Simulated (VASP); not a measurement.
Write the native input for VASP 6.6.1 that does the following.

- Task: relaxation of cell and atoms
- Functional: PBEsol
- Potentials or basis: VASP PAW PBE potentials, release 64 (Al, Cu)
- Cutoff: 600 eV
- k mesh: 2 × 3 × 3, shifted
- Occupations: gaussian, width 0.1 eV
- Spin: no spin polarisation
- Dipole correction: no
- Further INCAR settings: ALGO = Normal; EDIFF = 1e-07; ISYM = 0; IBRION = 2; EDIFFG = -0.04; NSW = 90; ISIF = 3

The structure of Al2Cu lies in POSCAR:

```
Al2Cu
1.0
    5.6733970000      0.2948360000     -0.0722110000
    0.2948360000      4.9472580000      0.2594010000
   -0.0722110000      0.2594010000      5.4507150000
Al Cu
6 3
Direct
    0.2106698594      0.9949453016      0.3090268473
    0.7513174081      0.8336126553      0.2177446210
    0.5234184358      0.4222648425      0.0860542676
    0.6064445592      0.0774729065      0.7566403398
    0.1322611117      0.5360895400      0.2397130102
    0.8170860386      0.2969661108      0.4268934400
    0.9262763264      0.6753960556      0.8087958561
    0.0899661822      0.1552080972      0.8022147870
    0.3860135565      0.5909300056      0.6425044886
```

One way to write it, as run:

INCAR

```
SYSTEM = Al2Cu
PREC = Accurate ; ENCUT = 600
EDIFF = 1E-7 ; ISMEAR = 0
SIGMA = 0.1 ; LREAL = .False.
LASPH = .True. ; NELM = 80
ALGO = Normal ; ISIF = 3
LWAVE = .False. ; LCHARG = .False.
GGA = PS ; IBRION = 2
NSW = 90 ; EDIFFG = -0.04
ISYM = 0
```

KPOINTS

```
Automatic mesh
0
Gamma
  2 3 3
  0.5 0 0
```

Potentials or basis: VASP PAW PBE potentials, release 64 (Al, Cu).

Run with:

```sh
$ cat potpaw_PBE.64/Al/POTCAR potpaw_PBE.64/Cu/POTCAR > POTCAR
$ mpirun -np 1 vasp_std > vasp.out
```

Results of the run:

```json
{
  "Relaxed volume": "14.86 Å³/atom",
  "Relaxed cell": "a = 6.128 Å, b = 4.638 Å, c = 4.842 Å, α = 80.52°, β = 86.97°, γ = 80.15°",
  "Space group after relaxing (to 0.1 Å)": "P1 (No. 1)",
  "Energy gained by relaxing": "455.5 meV/atom",
  "Ionic steps": "65",
  "Pressure after relaxing": "0.1 GPa",
  "Largest force after relaxing": "0.027 eV/Å",
  "Band gap on the k mesh": "zero (an odd number of electrons rules out a gap without spin polarisation)"
}
```

Caveat: the k points lie up to 0.52 Å⁻¹ apart in the final cell, too coarse for converged energies and pressures of a metal; the PAW data sets were made with another functional, which shifts forces and pressure a little.

Wall time 27 min on 1 thread of AMD EPYC 9R45 96-Core Processor (Zen 5) (shared host), peak memory 0.3 GiB.
